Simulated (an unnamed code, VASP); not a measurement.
**Two plane-wave programs on Al2Cu**

INCAR

```
ALGO     = Fast           # electronic algorithm
EDIFF    = 1E-6           # SCF threshold, eV
ENCUT    = 520            # plane-wave cutoff, eV
GGA      = PS             # functional
ISIF     = 2              # what is computed and relaxed
ISMEAR   = 0              # smearing method
KPAR     = 4            
LASPH    = T              # aspherical terms in the spheres
LCHARG   = F              # write CHGCAR
LREAL    = F              # projectors in reciprocal space
LWAVE    = F              # write WAVECAR
NBANDS   = 36             # bands
NELM     = 100            # most SCF steps
PREC     = Accurate       # precision mode
SIGMA    = 0.15           # smearing width, eV
```

The input KPOINTS:

```
k-points
0
Gamma
  13 13 5
```

The input POSCAR:

```
Al2Cu
1.0
   -2.0246315446      2.0246315446     -2.8630136682
   -2.0246315446     -2.0246315446      2.8630136682
   -1.2147789268      8.0985261782      5.7260273364
Al Cu
6 3
Direct
   -0.2749950000     -0.2749950000      0.9166500000
    0.2583383333      0.5916716667      0.2499833333
    0.4916716667      0.1583383333      0.5833166667
    0.1083383333      0.4416716667      0.7499833333
    0.6416716667      0.3083383333      0.0833166667
   -0.1249950000     -0.1249950000      0.4166500000
    0.4166716667      0.0833383333      0.8333166667
   -0.0499950000     -0.0499950000      0.1666500000
    0.1833383333      0.5166716667      0.4999833333
```

Input for the unnamed code:

```yaml
crystal:
  lattice:
    - [-2.0246315446, 2.0246315446, -2.8630136682]
    - [-2.0246315446, -2.0246315446, 2.8630136682]
    - [-1.2147789268, 8.0985261782, 5.7260273364]
  atoms:
    - { symbol: Al, position: [-0.274995, -0.274995, 0.91665] }
    - { symbol: Al, position: [0.2583383333, 0.5916716667, 0.2499833333] }
    - { symbol: Al, position: [0.4916716667, 0.1583383333, 0.5833166667] }
    - { symbol: Al, position: [0.1083383333, 0.4416716667, 0.7499833333] }
    - { symbol: Al, position: [0.6416716667, 0.3083383333, 0.0833166667] }
    - { symbol: Al, position: [-0.124995, -0.124995, 0.41665] }
    - { symbol: Cu, position: [0.4166716667, 0.0833383333, 0.8333166667] }
    - { symbol: Cu, position: [-0.049995, -0.049995, 0.16665] }
    - { symbol: Cu, position: [0.1833383333, 0.5166716667, 0.4999833333] }
basis:
  ecutwfc: 420
kpoints:
  mp_grid: { grid: [13, 13, 5] }
hamiltonian:
  xc: pbesol
scf:
  occupations: { method: gaussian, width: 0.15 }
output:
  forces: true
  stress: true
  eigenvalues: true
  write_density: true
  write_potential: true
  elf: true
  volumetric_format: npy
```

Alike in both runs: task single point; functional PBEsol; k mesh 13 × 13 × 5; occupations gaussian, width 0.15 eV; no spin polarisation.

```csv
,VASP,unnamed code
version,VASP 6.6.1,unnamed code
potentials or method,"VASP PAW PBE potentials, release 64 (Al, Cu)","scalar-relativistic, plane waves, PAW"
plane-wave cutoff (eV),520,420
valence electrons in the cell,51,75
```

|  | VASP | unnamed code | unnamed code less VASP |
| --- | --- | --- | --- |
| gap on the k mesh at the Fermi level (eV) | none | none | - |
| pressure (GPa) | 3.1 | 2.7 | -0.38 |
| traceless stress, the component that is largest in VASP (GPa) | 5.35 | 5.38 | +0.028 |
| rms of the force components (eV/Å) | 1.149 | 1.146 | -0.0026 |

VASP's potentials were made for PBE, not for PBEsol. Atom by atom the forces differ by 0.005 eV/Å (rms over components). A gap of «none» marks a metal or a gap that the smearing closes. VASP's potentials hold 51 valence electrons a cell and the unnamed code's 75, so a difference there can come from the potentials and not from the codes.

Time and hardware:

|  | unnamed code | VASP |
| --- | --- | --- |
| wall time | 66 s | not given |
| run on | 2 threads | 4 cores (one MPI rank each) |
| processor | Intel Xeon Platinum 8488C (Sapphire Rapids) | virtual AMD Turin |
| launch command | `dft run input.yaml --threads 2 --pin off --max-ram 5120MiB --backend cpu --events-out ev --progress --plain --runs-dir out` | `mpirun -np 4 vasp_std > vasp.out` |

Each run was timed once on a host shared with other jobs, which can slow it. A run may also have computed things that aren't shown. The unnamed code was a development build. These times show the scale of the cost.
